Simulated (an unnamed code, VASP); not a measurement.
## One calculation of BaZrO3, two programs

File INCAR:

```
ALGO = Normal
EDIFF = 1E-7
ENCUT = 520
GGA = PE
ISIF = 2
ISMEAR = -1
LASPH = T
LCHARG = F
LREAL = F
LWAVE = F
NBANDS = 28
NELM = 60
PREC = Accurate
SIGMA = 0.02
```

KPOINTS

```
k-points
0
Gamma
  6 6 6
```

Contents of POSCAR:

```
BaZrO3
1.0
    4.3315155616      0.0000000000      0.0000000000
    0.0000000000      4.3315155616      0.0000000000
    0.0000000000      0.0000000000      4.3315155616
Ba Zr O
1 1 3
Direct
    0.0000000000      0.0000000000      0.0000000000
    0.5000000000      0.5000000000      0.5000000000
    0.5000000000      0.5000000000      0.0000000000
    0.5000000000      0.0000000000      0.5000000000
    0.0000000000      0.5000000000      0.5000000000
```

Input for the unnamed code:

```yaml
crystal:
  lattice:
    - [4.3315155616, 0.0, 0.0]
    - [0.0, 4.3315155616, 0.0]
    - [0.0, 0.0, 4.3315155616]
  atoms:
    - { symbol: Ba, position: [0.0, 0.0, 0.0] }
    - { symbol: Zr, position: [0.5, 0.5, 0.5] }
    - { symbol: O, position: [0.5, 0.5, 0.0] }
    - { symbol: O, position: [0.5, 0.0, 0.5] }
    - { symbol: O, position: [0.0, 0.5, 0.5] }
kpoints:
  mp_grid: { grid: [6, 6, 6] }
  band_path:
    path: [[0.0, 0.0, 0.0], [0.0, 0.5, 0.0], [0.5, 0.5, 0.0], [0.5, 0.5, 0.5]]
    npoints: 1
hamiltonian:
  xc: pbe
scf:
  occupations: { method: fermi_dirac, width: 0.02 }
  n_extra_bands: 5
output:
  forces: true
  stress: true
  eigenvalues: true
```

Change from the starting cell: hydrostatic strain +3.0%.

Alike in both runs: task single point; functional PBE; k mesh 6 × 6 × 6; occupations fermi-dirac, width 0.02 eV; no spin polarisation.

|  | VASP | unnamed code |
| --- | --- | --- |
| version | VASP 6.6.1 | unnamed code |
| potentials or method | VASP PAW PBE potentials, release 64 (Ba_sv, Zr_sv, O) | plane waves, PAW |
| plane-wave cutoff (eV) | 520 | 420 |
| valence electrons in the cell | 40 | 40 |

```tsv
	VASP	unnamed code	unnamed code less VASP
gap on the k mesh at the Fermi level (eV)	2.96	3.00	+0.038
pressure (GPa)	-8.6	-9.3	-0.68
```

The functional is the same, so the differences come from potentials, cutoffs and numerics.

Spin-orbit coupling is off throughout.

Cost of the runs:

- unnamed code: 1.3 s of wall time on 2 threads of an AMD EPYC 7R13 (Zen 3), started by `dft run input.yaml --threads 2 --pin off --max-ram 20275MiB --backend cpu --events-out ev --progress --plain --runs-dir out`.

Each run was timed once on a host shared with other jobs, which can slow it. A run may also have computed things that aren't shown. The unnamed code was a development build.
